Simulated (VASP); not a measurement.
**SbAs: single point with PBE+D3(BJ)**

SbAs, a slab with vacuum:

```
As Sb
1.0
     4.01500    0.00000    0.00000
    -2.00750    3.47709    0.00000
     0.00000    0.00000   28.00000
As Sb
1 1
Direct
  0.33333 0.66667 0.50582
  0.66667 0.33333 0.49418
```

| Quantity | Value |
| --- | --- |
| Program | VASP 6.6.1 |
| Task | single point |
| Functional | PBE |
| Dispersion | D3(BJ) |
| Potentials or basis | VASP PAW PBE potentials, release 64 (As, Sb) |
| Cutoff | 400 eV |
| k mesh | 9 × 9 × 1 |
| Occupations | gaussian, width 0.02 eV |
| Spin | no spin polarisation |
| Dipole correction | yes |
| Further INCAR settings | ALGO = Normal; EDIFF = 1e-06; NBANDS = 12; NELMDL = -8 |

| Property | Result |
| --- | --- |
| Largest force | 1.912 eV/Å |
| Band gap on the k mesh | zero (bands 5 and 6 overlap by 0.51 eV) |
| Dispersion energy per atom | -0.211 eV |

Forces on the atoms (eV/Å):
```
As   0.000  0.000  1.912
Sb   0.000  0.000 -1.912
```

Levels at points of the mesh, in eV from the Fermi level:
```tsv
k point	band 1	band 2	band 3	band 4	band 5	band 6	band 7	band 8	band 9	band 10
(0.00, 0.00, 0.00)	-14.94	-5.00	-3.69	-3.69	-2.73	1.67	1.67	2.08	3.71	4.00
```

Run time: 99 s on 1 thread of Intel Xeon 8481C, with other jobs on the host, peak memory 0.4 GiB.

Caveat: spin-orbit coupling is left out, which moves the levels of the heavy elements.
